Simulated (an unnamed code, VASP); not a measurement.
## One calculation of C, two programs

```
C
1.0
     1.20296    0.69453    3.27869
    -1.20296    0.69453    3.27869
     0.00000   -1.38906    3.27869
C
2
Direct
  0.16400 0.16400 0.16400
  0.83600 0.83600 0.83600
```

Change from the starting cell: volume scaled by 0.94, crystal datasets.

Alike in both runs: task electric field gradients; functional PBEsol; k mesh 17 × 17 × 17; occupations fermi-dirac, width 0.03 eV; no spin polarisation.

|  | VASP | unnamed code |
| --- | --- | --- |
| version | VASP 6.6.1 | unnamed code |
| potentials or method | VASP PAW PBE potentials, release 64 (C), cutoff 520 eV | all-electron PAW with datasets made for the crystal, scalar-relativistic |

VASP gave:

```
pressure (GPa)                                                : 21.6
traceless stress, the component that is largest in VASP (GPa) : -20.13
rms of the force components (eV/Å)                            : 0.480
size of Vzz on the site where it differs most (V/Å²)          : 35.5
```

What did the unnamed code give for the same quantities?

Pressure (GPa): 20.8; traceless stress, the component that is largest in VASP (GPa): -19.22; rms of the force components (eV/Å): 0.483; size of Vzz on the site where it differs most (V/Å²): 29.8.

VASP's potentials were made for PBE, not for PBEsol. Atom by atom the forces differ by 0.003 eV/Å (rms over components). The unnamed code ran all-electron here, and VASP with PAW potentials.

Cost of the runs:

|  | VASP | unnamed code |
| --- | --- | --- |
| wall time | not given | 10 s |
| run on | 1 core | 1 thread |
| processor | AMD EPYC 9R45 (Zen 5) | Intel Xeon 6975P-C (Granite Rapids) |
| launch command | `mpirun -np 1 vasp_std > vasp.out` | `dft run input.yaml --threads 1 --pin off --max-ram 3072MiB --backend cpu --events-out ev --progress --plain --runs-dir out` |

Each run was timed once on a host shared with other jobs, which can slow it. A run may also have computed things that aren't shown. The unnamed code was a development build. These times show the scale of the cost.
